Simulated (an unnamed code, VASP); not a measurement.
## Two plane-wave programs on GaH3

```xyz
4
Lattice="3.0233 0.0000 0.0000 0.0000 3.0233 0.0000 0.0000 0.0000 3.0233" Properties=species:S:1:pos:R:3 pbc="T T T"
Ga    0.0000    0.0000    0.0000
H     0.0000    1.5116    1.5116
H     1.5116    0.0000    1.5116
H     1.5116    1.5116    0.0000
```

Alike in both runs: functional PBE; k mesh 6 × 6 × 6; occupations gaussian, width 0.1 eV; no spin polarisation.

The unnamed code relaxed the structure, and its values are those at the end. VASP's run is a single point on that final structure, the one shown.

|  | VASP | unnamed code |
| --- | --- | --- |
| version | VASP 6.6.1 | unnamed code |
| potentials or method | VASP PAW PBE potentials, release 64 (Ga_d, H) | scalar-relativistic, plane waves, PAW |
| plane-wave cutoff (eV) | 520 | 420 |
| valence electrons in the cell | 16 | 16 |

|  | VASP | unnamed code | unnamed code less VASP |
| --- | --- | --- | --- |
| gap on the k mesh at the Fermi level (eV) | none | none | - |
| pressure (GPa) | -0.4 | -0.4 | +0.06 |

A gap of «none» marks a metal or a gap that the smearing closes. With one functional, cell and mesh, what is left measures potentials, basis and numerics.

Cost of the runs:

- unnamed code: 4.1 s of wall time on 1 thread of an Intel Xeon Platinum 8488C (Sapphire Rapids), started by `dft run input.yaml --threads 1 --pin off --max-ram 2560MiB --backend cpu --events-out ev --progress --plain --runs-dir out`.

Each time is that of a single run on a host shared with other jobs, which can slow it. The unnamed code's time covers its whole relaxation, of 5 steps. The unnamed code was a development build. These times show the scale of the cost.
